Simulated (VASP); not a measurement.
Set up this calculation in VASP 6.6.1, as the native input.

```yaml
Task: relaxation of cell and atoms
Functional: LDA
Potentials_or_basis: VASP PAW LDA potentials, release 64 (Pb_d)
Cutoff: 500 eV
k_mesh: 14 × 14 × 14
Occupations: gaussian, width 0.1 eV
Spin: no spin polarisation
Target_pressure: 12.5 GPa
Dipole_correction: no
Further_INCAR_settings: ALGO = Normal; EDIFF = 1e-07; IBRION = 2; EDIFFG = -0.002; NSW = 100; ISIF = 3
```

The structure of Pb lies in POSCAR:

```
Pb
1.0
    0.0000000000      2.4750200000      2.4750200000
    2.4750200000      0.0000000000      2.4750200000
    2.4750200000      2.4750200000      0.0000000000
Pb
1
Direct
    0.0000000000      0.0000000000      0.0000000000
```

These files were run (other wordings do the same):

INCAR

```
PREC     = Accurate       # precision mode
ENCUT    = 500            # plane-wave cutoff, eV
EDIFF    = 1E-7           # SCF threshold, eV
ISMEAR   = 0              # smearing method
SIGMA    = 0.1            # smearing width, eV
LREAL    = False          # projectors in reciprocal space
LASPH    = True           # aspherical terms in the spheres
NELM     = 120            # most SCF steps
ALGO     = Normal         # electronic algorithm
ISIF     = 3              # what is computed and relaxed
LWAVE    = False          # write WAVECAR
LCHARG   = False          # write CHGCAR
IBRION   = 2              # ionic algorithm
NSW      = 100            # ionic steps
EDIFFG   = -0.002         # ionic threshold
PSTRESS  = 125.0        
GGA_COMPAT= False        
NELMIN   = 4
```

KPOINTS

```
regular mesh
0
Gamma
  14 14 14
```

Potentials or basis: VASP PAW LDA potentials, release 64 (Pb_d).

Launch:

```bash
$ cat potpaw_LDA.64/Pb_d/POTCAR > POTCAR
$ mpirun -np 1 vasp_std > vasp.out
```

Results of the run:

```
Relaxed volume                                             : 24.83 Å³/atom
Relaxed cell                                               : a = 3.274 Å, b = 3.274 Å, c = 3.274 Å, α = 60.00°, β = 60.00°, γ = 60.00°
Space group after relaxing (to 0.1 Å)                      : Fm-3m (No. 225)
Energy change on relaxing (the run minimises the enthalpy) : +136.6 meV/atom
Ionic steps                                                : 7
Pressure after relaxing                                    : 12.5 GPa
Band gap on the k mesh                                     : zero (bands 7 and 8 overlap by 10.95 eV)
```

Caveat: the cell is relaxed towards a set pressure, so the run minimises the enthalpy, not the energy; the volume moved by over 15 % at a fixed basis, so the end points are rough; spin-orbit coupling is left out, which moves the levels of the heavy elements.

Run time: 3.3 min on 1 thread of Intel Xeon 8481C, on a shared host, peak memory 0.17 GiB.
